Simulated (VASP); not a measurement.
# Ga2SnTe2 (P4/mmm) in VASP: notebook, part 2 of 2

VASP 6.6.1.

## (3) Single point, PBE

This run uses another cell than the first one, of 28.79 Å³/atom.

INCAR

```
SYSTEM = Ga2SnTe2
PREC = Accurate ; ENCUT = 520
EDIFF = 1E-7 ; ISMEAR = 0
SIGMA = 0.1 ; LREAL = .False.
LASPH = .True. ; NELM = 60
ALGO = Normal ; ISIF = 2
LWAVE = .False. ; LCHARG = .False.
GGA = PE ; NBANDS = 34
```

KPOINTS

```
Automatic mesh
0
Gamma
  4 4 4
  0 0 0
```

POSCAR

```
Ga2SnTe2
1.0
    5.4649892005      0.0000000000      0.0000000000
    0.0000000000      5.4649892005      0.0000000000
    0.0000000000      0.0000000000      4.8199917147
Ga Sn Te
2 1 2
Direct
    0.5000000000      0.5000000000      0.7516252099
    0.5000000000      0.5000000000      0.2483747901
    0.0000000000      0.0000000000      0.0000000000
    0.5000000000      0.0000000000      0.5000000000
    0.0000000000      0.5000000000      0.5000000000
```

Potentials or basis: VASP PAW PBE potentials, release 64 (Ga_d, Sn_d, Te).

Launch:

```bash
> cat potpaw_PBE.64/Ga_d/POTCAR potpaw_PBE.64/Sn_d/POTCAR potpaw_PBE.64/Te/POTCAR > POTCAR
> mpirun -np 1 vasp_std > vasp.out
```

OUTCAR:

```text
SYSTEM = Ga2SnTe2
   PREC = Accurate
   ENCUT = 520
   EDIFF = 1E-7
   ISMEAR = 0
   LREAL = .False.
   LASPH = .True.
   NELM = 60
   ISIF = 2
   GGA = PE

 ion  position               nearest neighbor table
   1  0.500  0.500  0.752-   2 2.39   2 2.43   5 2.99   4 2.99   4 2.99   5 2.99
   2  0.500  0.500  0.248-   1 2.39   1 2.43   4 2.99   5 2.99   4 2.99   5 2.99
   3  0.000  0.000  0.000-   4 3.64   5 3.64   4 3.64   5 3.64   5 3.64   5 3.64   4 3.64   4 3.64

   4  0.500  0.000  0.500-   1 2.99   2 2.99   1 2.99   2 2.99   3 3.64   3 3.64   3 3.64   3 3.64

   5  0.000  0.500  0.500-   1 2.99   2 2.99   1 2.99   2 2.99   3 3.64   3 3.64   3 3.64   3 3.64

  LATTYP: Found a simple tetragonal cell.
 ALAT       =     5.4649892005
 C/A-ratio  =     0.8819764391

  Lattice vectors:

 A1 = (   5.4649892005,   0.0000000000,   0.0000000000)
 A2 = (   0.0000000000,   5.4649892005,   0.0000000000)
 A3 = (   0.0000000000,   0.0000000000,   4.8199917147)

Analysis of symmetry for initial positions (statically):
=====================================================================
 Subroutine PRICEL returns:
 Original cell was already a primitive cell.

 Routine SETGRP: Setting up the symmetry group for a
 simple tetragonal supercell.

 Subroutine GETGRP returns: Found 16 space group operations
 (whereof 16 operations were pure point group operations)
 out of a pool of 16 trial point group operations.

The static configuration has the point symmetry D_4h.

Analysis of symmetry for dynamics (positions and initial velocities):
=====================================================================
 Subroutine PRICEL returns:
 Original cell was already a primitive cell.

 Routine SETGRP: Setting up the symmetry group for a
 simple tetragonal supercell.

 Subroutine GETGRP returns: Found 16 space group operations
 (whereof 16 operations were pure point group operations)
[... 120 lines left out ...]
     AMIX     =   0.40;   BMIX     =  1.00
     AMIX_MAG =   1.60;   BMIX_MAG =  1.00
  volume/ion in A,a.u.               =      28.79       194.29
  Fermi-wavevector in a.u.,A,eV,Ry     =   1.165917  2.203264 18.495250  1.359363
  Thomas-Fermi vector in A             =   2.302437
   LORBIT       =      0    0 simple, 1 ext, 2 COOP (PROOUT), +10 PAW based schemes
   GGA     = PE    functional components
   LHFCALC =     F    Hartree Fock is set to
   AEXX    =    0.0000 exact exchange contribution
   IVDW    =     0    specifies the selected vdW correction
   LEPSILON=     F    determine dielectric tensor
   LRPA    =     F    only Hartree local field effects (RPA)
 non-spin polarized calculation
 Gauss-broadening in eV      SIGMA  =   0.10
  energy-cutoff  :      520.00
  volume of cell :      143.95
 maximum number of plane-waves:      3928
 NGX is ok and might be reduce to    42

 number of electron      51.9999991 magnetization

 Free energy of the ion-electron system (eV)
  ---------------------------------------------------
  ext. energy  EPLUGINS =         0.00000000
  ---------------------------------------------------
  free energy    TOTEN  =       -15.48688795 eV

  energy without entropy =      -15.47521290  energy(sigma->0) =      -15.48105043

 E-fermi :   5.7640     XC(G=0):  -9.5132

 val. band max:        5.7499690436   @ k =   0.5000   0.5000   0.0000
 cond. band min:       5.8107936639   @ k =   0.5000   0.5000   0.2500
 fundamental gap:      0.0608246204
 Fermi energy:         5.7639971178

 k-point     1 :       0.0000    0.0000    0.0000
  band No.  band energies     occupation
      1     -16.4504      2.00000
      2     -16.4422      2.00000
      3     -16.4422      2.00000
      4     -16.4363      2.00000
      5     -16.4334      2.00000
      6     -10.2437      2.00000
[... 655 lines left out ...]
     33       9.4020      0.00000
     34      10.8015      0.00000

------------------------ aborting loop because EDIFF is reached ----------------------------------------

  FORCE on cell =-STRESS in cart. coord.  units (eV):
  Direction    XX          YY          ZZ          XY          YZ          ZX
  --------------------------------------------------------------------------------------
  -------------------------------------------------------------------------------------
  Total       -0.0053754     -0.0053754     -0.0199252      0.0000000      0.0000000      0.0000000
  in kB       -0.0598266     -0.0598266     -0.2217624      0.0000000      0.0000000      0.0000000
  external PRESSURE =      -0.1138052 kB  Pullay stress =       0.0000000 kB

 VOLUME and BASIS-vectors are now :
 -----------------------------------------------------------------------------
  energy-cutoff  :      520.00
  volume of cell :      143.95
      direct lattice vectors                 reciprocal lattice vectors
     5.464989200  0.000000000  0.000000000     0.182982978  0.000000000  0.000000000
     0.000000000  5.464989200  0.000000000     0.000000000  0.182982978  0.000000000
     0.000000000  0.000000000  4.819991715     0.000000000  0.000000000  0.207469236

 POSITION                                       TOTAL-FORCE (eV/Angst)
 -----------------------------------------------------------------------------------
      2.73249      2.73249      3.62283         0.000000      0.000000      0.001272
      2.73249      2.73249      1.19716         0.000000      0.000000     -0.001272
      0.00000      0.00000      0.00000         0.000000      0.000000      0.000000
      2.73249      0.00000      2.41000         0.000000      0.000000      0.000000
      0.00000      2.73249      2.41000         0.000000      0.000000      0.000000
 -----------------------------------------------------------------------------------
    total drift:                                0.000000     -0.000000      0.000000

  FREE ENERGIE OF THE ION-ELECTRON SYSTEM (eV)
  ---------------------------------------------------
  free  energy   TOTEN  =       -15.4868879542 eV

  energy  without entropy=      -15.4752128982  energy(sigma->0) =      -15.48105043
```

OSZICAR:

```text
N       E                     dE             d eps       ncg     rms          rms(c)
DAV:   1     0.419946905642E+03    0.41995E+03   -0.24221E+04  1276   0.206E+03
DAV:   2     0.451295485985E+02   -0.37482E+03   -0.36476E+03  1256   0.516E+02
DAV:   3    -0.128871708816E+02   -0.58017E+02   -0.56854E+02  1508   0.162E+02
DAV:   4    -0.157009938685E+02   -0.28138E+01   -0.27946E+01  1370   0.369E+01
DAV:   5    -0.158290206524E+02   -0.12803E+00   -0.12795E+00  1880   0.757E+00    0.707E+00
DAV:   6    -0.154986624519E+02    0.33036E+00   -0.81732E-01  1342   0.476E+00    0.460E+00
DAV:   7    -0.154887143117E+02    0.99481E-02   -0.11149E-01  1500   0.175E+00    0.193E+00
DAV:   8    -0.154869388659E+02    0.17754E-02   -0.16912E-02  1580   0.787E-01    0.304E-01
DAV:   9    -0.154868588314E+02    0.80034E-04   -0.18352E-03  1484   0.218E-01    0.165E-01
DAV:  10    -0.154868965799E+02   -0.37748E-04   -0.33138E-04  1426   0.119E-01    0.546E-02
DAV:  11    -0.154868872780E+02    0.93019E-05   -0.82072E-05  1540   0.514E-02    0.132E-02
DAV:  12    -0.154868878501E+02   -0.57219E-06   -0.10695E-05  1470   0.157E-02    0.777E-03
DAV:  13    -0.154868880228E+02   -0.17270E-06   -0.96683E-07  1620   0.631E-03    0.174E-03
DAV:  14    -0.154868879542E+02    0.68656E-07   -0.72426E-08   794   0.147E-03
   1 F= -.15486888E+02 E0= -.15481050E+02  d E =-.116751E-01
```

Run time: 77 s. Hardware: 1 thread of Intel Xeon Platinum 8488C (Sapphire Rapids), shared host; peak memory 0.28 GiB.

Results:

```
Free energy            : -15.4869 eV
Pressure               : 0.0 GPa
Band gap on the k mesh : zero (bands 26 and 27 overlap by 2.55 eV)
```

Levels at points of the mesh, in eV from the Fermi level:
```
           k point  band 24  band 25  band 26  band 27  band 28  band 29
(0.00, 0.00, 0.00)    -1.70    -1.70    -1.25     0.51     1.76     1.76
(0.50, 0.00, 0.00)    -2.75    -1.47    -0.29     0.50     0.51     1.55
(0.50, 0.50, 0.00)    -1.91    -0.82    -0.76    -0.76    -0.01     0.21
(0.00, 0.00, 0.50)    -1.26    -1.26    -1.05    -1.05    -0.67    -0.09
(0.50, 0.00, 0.50)    -2.55    -2.22    -0.22     0.06     0.45     1.51
(0.50, 0.50, 0.50)    -0.71     0.11     1.50     2.27     2.27     2.53
```

Caveat: spin-orbit coupling is left out, which moves the levels of the heavy elements.

## (4) Relaxation of cell and atoms, PBE

INCAR

```
PREC = Accurate
ENCUT = 600
EDIFF = 1E-6
ISMEAR = 0
SIGMA = 0.1
LREAL = F
LASPH = T
NELM = 60
ALGO = Normal
ISIF = 3
LWAVE = F
LCHARG = F
GGA = PE
IBRION = 2
NSW = 90
EDIFFG = -0.04
```

KPOINTS

```
Automatic mesh
0
Gamma
  4 4 4
```

POSCAR

```
Ga2SnTe2
1.0
    4.6155803800      0.0000000000      0.0000000000
    0.0000000000      4.6155803800      0.0000000000
    0.0000000000      0.0000000000      6.1020243800
Ga Sn Te
2 1 2
Direct
    0.5000000000      0.5000000000      0.7247068300
    0.5000000000      0.5000000000      0.2752931700
    0.0000000000      0.0000000000      0.0000000000
    0.5000000000      0.0000000000      0.5000000000
    0.0000000000      0.5000000000      0.5000000000
```

Launch:

```bash
> cat potpaw_PBE.64/Ga_d/POTCAR potpaw_PBE.64/Sn_d/POTCAR potpaw_PBE.64/Te/POTCAR > POTCAR
> mpirun -np 1 vasp_std > vasp.out
```

Run time: 20 min. Hardware: 1 thread of Intel Xeon Platinum 8488C (Sapphire Rapids), shared host; peak memory 0.33 GiB.

Results (log left out):

* Free energy: -15.4823 eV
* Relaxed volume: 28.76 Å³/atom
* Relaxed cell: a = 5.463 Å, b = 5.463 Å, c = 4.818 Å, α = 90.00°, β = 90.00°, γ = 90.00°
* Space group after relaxing (to 0.1 Å): P4/mmm (No. 123)
* Energy gained by relaxing: 513.1 meV/atom
* Ionic steps: 23
* Pressure after relaxing: 0.0 GPa
* Largest force after relaxing: 0.015 eV/Å
* Band gap on the k mesh: zero (bands 26 and 27 overlap by 2.56 eV)

Forces in eV/Å, atoms in the order of the input:
```
Ga   0.000  0.000  0.015
Ga   0.000  0.000 -0.015
Sn   0.000  0.000  0.000
Te   0.000  0.000  0.000
Te   0.000  0.000  0.000
```

Step by step:
```tsv
step	energy change (eV)	largest force (eV/Å)	pressure (GPa)	volume (Å³)
1	0.0000	3.1908	10.56	129.99
2	-1.3948	0.6431	-2.38	164.71
3	-1.3979	0.7636	-1.90	162.11
4	-1.7360	0.5824	-1.94	156.77
5	-1.9878	3.4123	0.90	139.12
6	-2.0961	0.1028	-1.30	149.11
7	-2.1441	1.7845	-0.13	142.45
8	-2.1661	0.8516	-0.68	145.37
9	-2.3096	0.5821	0.51	140.55
10	-1.8913	3.7234	8.89	125.85
11	-2.3633	0.6265	1.21	138.12
12	-2.4061	0.6920	3.89	132.02
13	-2.4293	0.0410	2.39	134.78
14	-2.4316	0.1030	2.70	134.17
15	-2.4688	0.4900	2.87	134.53
16	-2.4723	0.7138	2.98	134.69
17	-2.5243	0.4243	1.94	137.46
18	-2.5568	0.3760	-0.45	145.69
19	-2.5638	0.1614	0.11	143.38
20	-2.5639	0.1343	0.21	143.11
21	-2.5649	0.0647	0.11	143.42
22	-2.5650	0.0784	-0.06	144.09
23	-2.5653	0.0148	0.02	143.79
```

Final structure:
```yaml
crystal:
  lattice:
    - [5.46302, 0.00000, 0.00000]
    - [0.00000, 5.46302, 0.00000]
    - [0.00000, 0.00000, 4.81791]
  atoms:
    - { symbol: Ga, position: [0.50000, 0.50000, 0.75156] }
    - { symbol: Ga, position: [0.50000, 0.50000, 0.24844] }
    - { symbol: Sn, position: [0.00000, 0.00000, 0.00000] }
    - { symbol: Te, position: [0.50000, 0.00000, 0.50000] }
    - { symbol: Te, position: [0.00000, 0.50000, 0.50000] }
```

Levels at points of the mesh, in eV from the Fermi level:
```csv
k point,band 22,band 23,band 24,band 25,band 26,band 27,band 28,band 29,band 30,band 31
"(0.00, 0.00, 0.00)",-4.21,-1.98,-1.70,-1.70,-1.25,0.51,1.76,1.76,2.82,2.82
"(0.50, 0.00, 0.00)",-3.13,-3.04,-2.75,-1.47,-0.29,0.51,0.51,1.55,1.59,2.14
"(0.50, 0.50, 0.00)",-2.34,-2.13,-1.90,-0.82,-0.76,-0.76,-0.01,0.21,1.51,1.51
"(0.00, 0.00, 0.50)",-4.47,-2.32,-1.27,-1.27,-1.06,-1.06,-0.67,-0.09,2.14,2.14
"(0.50, 0.00, 0.50)",-3.07,-2.65,-2.55,-2.22,-0.22,0.06,0.45,1.51,2.39,3.45
"(0.50, 0.50, 0.50)",-4.33,-4.33,-0.71,0.11,1.50,2.27,2.27,2.54,2.54,3.03
```

Caveat: a cell axis changed by over 15 % at a fixed basis, so the end point is rough; spin-orbit coupling is left out, which moves the levels of the heavy elements.

## (5) Single point, PBE

This run uses another cell than the first one, of 28.96 Å³/atom.

INCAR

```
SYSTEM = Ga2SnTe2
  ALGO = Fast
  EDIFF = 1E-6
  ENCUT = 520
  GGA = PE
  ISIF = 2
  ISMEAR = 0
  LASPH = .TRUE.
  LCHARG = .FALSE.
  LREAL = .FALSE.
  LWAVE = .FALSE.
  NBANDS = 34
  NELM = 80
  PREC = Accurate
  SIGMA = 0.1
```

KPOINTS

```
k-points
0
G
  8 8 8
  0 0 0
```

POSCAR

```
Ga2SnTe2
1.0
    5.5281652634      0.0000000000      0.0000000000
    0.0000000000      5.5281652634      0.0000000000
    0.0000000000      0.0000000000      4.7379899537
Ga Sn Te
2 1 2
Direct
    0.5000000000      0.5000000000      0.7501415474
    0.5000000000      0.5000000000      0.2498584526
    0.0000000000      0.0000000000      0.0000000000
    0.5000000000      0.0000000000      0.5000000000
    0.0000000000      0.5000000000      0.5000000000
```

Launch:

```bash
> cat potpaw_PBE.64/Ga_d/POTCAR potpaw_PBE.64/Sn_d/POTCAR potpaw_PBE.64/Te/POTCAR > POTCAR
> mpirun -np 1 vasp_std > vasp.out
```

Wall time 5.1 min (1 thread of Intel Xeon Platinum 8488C (Sapphire Rapids), shared host); peak memory 0.49 GiB.

It converged, with:

```yaml
Free_energy: -15.4418 eV
Pressure: 0.0 GPa
Largest_force: 0.004 eV/Å
Band_gap_on_the_k_mesh: zero (bands 26 and 27 overlap by 2.44 eV)
```

Forces in eV/Å, atoms in the order of the input:
```
Ga   0.000  0.000  0.004
Ga   0.000  0.000 -0.004
Sn   0.000  0.000  0.000
Te   0.000  0.000  0.000
Te   0.000  0.000  0.000
```

Stress tensor (GPa, compression positive):
```
-0.02  0.00  0.00
 0.00 -0.02  0.00
 0.00  0.00  0.06
```

Levels at points of the mesh, in eV from the Fermi level:
```tsv
k point	band 23	band 24	band 25	band 26	band 27	band 28	band 29	band 30
(0.00, 0.00, 0.00)	-1.75	-1.56	-1.56	-0.94	0.85	2.09	2.09	3.29
(0.50, 0.00, 0.00)	-2.77	-2.35	-1.21	-0.17	0.70	0.87	1.73	1.77
(0.50, 0.50, 0.00)	-1.78	-1.34	-0.62	-0.49	-0.49	0.10	0.49	1.56
(0.00, 0.00, 0.50)	-2.12	-1.03	-1.03	-0.86	-0.86	-0.47	0.00	2.27
(0.50, 0.00, 0.50)	-2.43	-2.40	-1.97	-0.08	0.34	0.59	1.63	2.60
(0.50, 0.50, 0.50)	-4.05	-0.49	0.25	1.58	2.42	2.42	2.71	2.71
```

Caveat: spin-orbit coupling is left out, which moves the levels of the heavy elements.

## (6) Overview

```csv
task,cell,k mesh,cutoff (eV),gap on the mesh (eV),pressure (GPa),largest force (eV/Å)
single point,"a = 4.616, b = 4.616, c = 6.102 Å, 5 atoms, atomic positions A",4 × 4 × 4,520,none,10.6,3.19
single point,"a = 5.465, b = 5.465, c = 4.820 Å, 5 atoms, atomic positions B",4 × 4 × 4,520,none,0.0,-
relaxation of cell and atoms,"relaxed from a = 4.616, b = 4.616, c = 6.102 Å, 5 atoms, atomic positions A",4 × 4 × 4,600,none,0.0,0.01
single point,"a = 5.528, b = 5.528, c = 4.738 Å, 5 atoms, atomic positions C",8 × 8 × 8,520,none,0.0,-
```

Alike in all rows: level PBE; potentials or basis VASP PAW PBE potentials, release 64 (Ga_d, Sn_d, Te); no spin polarisation; smearing gaussian 0.1 eV.

Caveats: spin-orbit coupling is left out, which moves the levels of the heavy elements; the stress differs along the axes, from 4 to 14 GPa (at least some runs); forces of over 1 eV/Å act on the atoms, so gaps and moduli don't describe the material at rest (at least some runs); a cell axis changed by over 15 % at a fixed basis, so the end point is rough (at least some runs).

Absolute energies hang on the potentials; compare differences alone.

The gap in the log of VASP goes by the Fermi energy; the results here count the filled bands.